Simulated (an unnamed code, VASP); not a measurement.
# HgTe: VASP beside the unnamed code

```xyz
2
Lattice="3.4391 0.0000 0.0000 0.0000 3.4391 0.0000 0.0000 0.0000 3.4391" Properties=species:S:1:pos:R:3 pbc="T T T"
Hg    0.0000    0.0000    0.0000
Te    1.7196    1.7196    1.7196
```

Alike in both runs: task relaxation of cell and atoms; functional PBE; k mesh 11 × 11 × 11; occupations fermi-dirac, width 0.05 eV; no spin polarisation.

|  | VASP | unnamed code |
| --- | --- | --- |
| version | VASP 6.6.1 | unnamed code |
| potentials or method | VASP PAW PBE potentials, release 64 (Hg, Te) | PAW with the unnamed code's default frozen-core files, scalar-relativistic |
| plane-wave cutoff (eV) | 600 | 420 |
| valence electrons in the cell | 18 | 36 |

The unnamed code gave:

- relaxed volume (Å³/atom): 27.55
- relaxed length of the cell vector where the two differ most in proportion (Å): 3.805

Question: Estimate VASP's values.

Answer: Relaxed volume (Å³/atom): 27.57; relaxed length of the cell vector where the two differ most in proportion (Å): 3.806.

VASP's potentials hold 18 valence electrons a cell and the unnamed code's 36, so a difference there can come from the potentials and not from the codes.

Neither program's run includes spin-orbit coupling. Noted on VASP's run: the volume moved by over 15 %.

Cost of the runs:

- unnamed code: 11 s of wall time on 1 thread of an Intel Xeon 6975P-C (Granite Rapids), started by `dft run input.yaml --threads 1 --pin off --max-ram 2048MiB --backend cpu --events-out ev --progress --plain --runs-dir out`.

Each time is that of a single run on a shared host, so it is rough. The unnamed code's time covers its whole relaxation, of 9 steps. The unnamed code was a development build.
